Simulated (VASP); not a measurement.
Write the native input for VASP 6.6.1 that does the following.

| Property | Result |
| --- | --- |
| Task | single point |
| Functional | LDA |
| Potentials or basis | VASP PAW LDA potentials, release 64 (Ga_d, Sb) |
| Cutoff | 520 eV |
| k mesh | 16 × 16 × 16 |
| Occupations | gaussian, width 0.15 eV |
| Spin | no spin polarisation |
| Dipole correction | no |
| Further INCAR settings | ALGO = Normal; EDIFF = 1e-06; NBANDS = 16 |

The structure of GaSb lies in POSCAR:

```
GaSb
1.0
   -2.6006500000      2.6006500000      1.5130000000
    2.6006500000     -2.6006500000      1.5130000000
    2.6006500000      2.6006500000     -1.5130000000
Ga Sb
1 1
Direct
    0.2500000000      0.7500000000      0.5000000000
    0.0000000000      0.0000000000      0.0000000000
```

These files were run (other wordings do the same):

INCAR

```
ALGO = Normal
EDIFF = 1E-6
ENCUT = 520
GGA = CA
ISIF = 2
ISMEAR = 0
LASPH = True
LCHARG = False
LREAL = False
LWAVE = False
NBANDS = 16
NELM = 100
PREC = Accurate
SIGMA = 0.15
```

KPOINTS

```
k-points
0
Gamma
  16 16 16
```

Potentials or basis: VASP PAW LDA potentials, release 64 (Ga_d, Sb).

Launch:

```console
$ cat potpaw_LDA.64/Ga_d/POTCAR potpaw_LDA.64/Sb/POTCAR > POTCAR
$ mpirun -np 1 vasp_std > vasp.out
```

Results of the run:

```
Pressure               : 7.1 GPa
Band gap on the k mesh : zero (bands 9 and 10 overlap by 5.82 eV)
```

Caveat: the cell stands under pressure; spin-orbit coupling is left out, which moves the levels of the heavy elements.

Run time: 79 s on 1 thread of Intel(R) Xeon(R) 6975P-C (Granite Rapids), with other jobs on the host, peak memory 0.34 GiB.
